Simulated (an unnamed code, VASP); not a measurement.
P: VASP beside the unnamed code

File INCAR:

```
PREC = Accurate
ENCUT = 520
EDIFF = 1E-6
ISMEAR = -1
SIGMA = 0.1
LREAL = F
LASPH = T
NELM = 100
ALGO = Normal
ISIF = 2
LWAVE = F
LCHARG = F
GGA = PE
NBANDS = 12
```

File KPOINTS:

```
regular mesh
0
Gamma
  18 18 18
```

POSCAR

```
P
1.0
   -2.3724894850      2.3724894850      1.2302153545
    2.3724894850     -2.3724894850      1.2302153545
    2.3724894850      2.3724894850     -1.2302153545
P
2
Direct
   -0.3750000000     -0.1250000000     -0.2500000000
    0.3750000000      0.1250000000      0.2500000000
```

Input for the unnamed code:

```yaml
crystal:
  lattice:
    - [-2.372489485, 2.372489485, 1.2302153545]
    - [2.372489485, -2.372489485, 1.2302153545]
    - [2.372489485, 2.372489485, -1.2302153545]
  atoms:
    - { symbol: P, position: [-0.375, -0.125, -0.25] }
    - { symbol: P, position: [0.375, 0.125, 0.25] }
kpoints:
  mp_grid: { grid: [18, 18, 18] }
  band_path:
    path:
      - [0.0, 0.0, 0.0]
      - [0.0, 0.0, 0.5]
      - [-0.5, 0.5, 0.5]
      - [0.0, 0.0, 0.0]
      - [0.3172192562, 0.3172192562, -0.3172192562]
      - [-0.3172192562, 0.6827807438, 0.3172192562]
      - [-0.5, 0.5, 0.5]
      - [0.0, 0.0, 0.5]
      - [0.25, 0.25, 0.25]
    npoints: 8
scf:
  occupations: { method: fermi_dirac, width: 0.1 }
hamiltonian:
  xc: pbe
  pseudopotentials: { kind: all_electron, lapw: { basis_error: 0.001 } }
output:
  forces: true
  stress: true
  eigenvalues: true
  populations: true
  dos: { projected: true, de: 0.2, e_range: [-14, 8] }
```

Change from the starting cell: volume scaled by 0.92, LAPW.

Alike in both runs: task single point; functional PBE; k mesh 18 × 18 × 18; occupations fermi-dirac, width 0.1 eV; no spin polarisation.

|  | VASP | unnamed code |
| --- | --- | --- |
| version | VASP 6.6.1 | unnamed code |
| potentials or method | VASP PAW PBE potentials, release 64 (P), cutoff 520 eV | all-electron LAPW, scalar-relativistic |

|  | VASP | unnamed code | unnamed code less VASP |
| --- | --- | --- | --- |
| pressure (GPa) | 8.9 | 9.3 | +0.33 |
| traceless stress, the component that is largest in VASP (GPa) | -0.06 | -0.02 | +0.047 |

The unnamed code ran all-electron here, and VASP with PAW potentials.

Cost of the runs:

|  | VASP | unnamed code |
| --- | --- | --- |
| wall time | not given | 18 s |
| run on | 1 core | 1 thread |
| processor | Intel Xeon 8259CL | Intel Xeon 6975P-C (Granite Rapids) |
| launch command | `mpirun -np 1 vasp_std > vasp.out` | `dft run input.yaml --threads 1 --pin off --max-ram 2048MiB --backend cpu --events-out ev --progress --plain --runs-dir out` |

Each run was timed once on a host shared with other jobs, which can slow it. A time includes anything else that the run computed. The unnamed code was a development build. These times show the scale of the cost.
